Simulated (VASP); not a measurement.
TiCo, 2 atoms in the cell. The structure is cubic, space group Pm-3m (No. 221). Conventional cell: a = 2.939 Å, b = 2.939 Å, c = 2.939 Å, α = 90.00°, β = 90.00°, γ = 90.00°. Ti (site symmetry m-3m) has 8 Co at 2.55 Å and 6 Ti at 2.94 Å within 3.4 Å. Within 3.4 Å of Co (site symmetry m-3m) lie 8 Ti at 2.55 Å and 6 Co at 2.94 Å. 

| Property | Result |
| --- | --- |
| Program | VASP 6.6.1 |
| Task | single point |
| Functional | PBEsol |
| Potentials or basis | VASP PAW PBE potentials, release 64 (Ti_sv, Co) |
| Cutoff | 600 eV |
| k mesh | 14 × 14 × 14 |
| Occupations | fermi-dirac, width 0.05 eV |
| Spin | collinear spin, ferrimagnetic start |
| Starting moments | [-1.0, 2.0] μB |
| Dipole correction | no |
| Further INCAR settings | ALGO = Normal; EDIFF = 1e-06; NBANDS = 22 |

Potentials or basis: VASP PAW PBE potentials, release 64 (Ti_sv, Co).

The run is started by

```console
$ cat potpaw_PBE.64/Ti_sv/POTCAR potpaw_PBE.64/Co/POTCAR > POTCAR
$ mpirun -np 1 vasp_std > vasp.out
```

Hardware: 1 thread of Oxide Virtual Turin-like Processor, on a shared host.

Task: Estimate the wall time of this run.

Result: Wall time 3.6 min on 1 thread of Oxide Virtual Turin-like Processor (shared host), peak memory 0.21 GiB. Counts: scf iterations 16, k points 120.
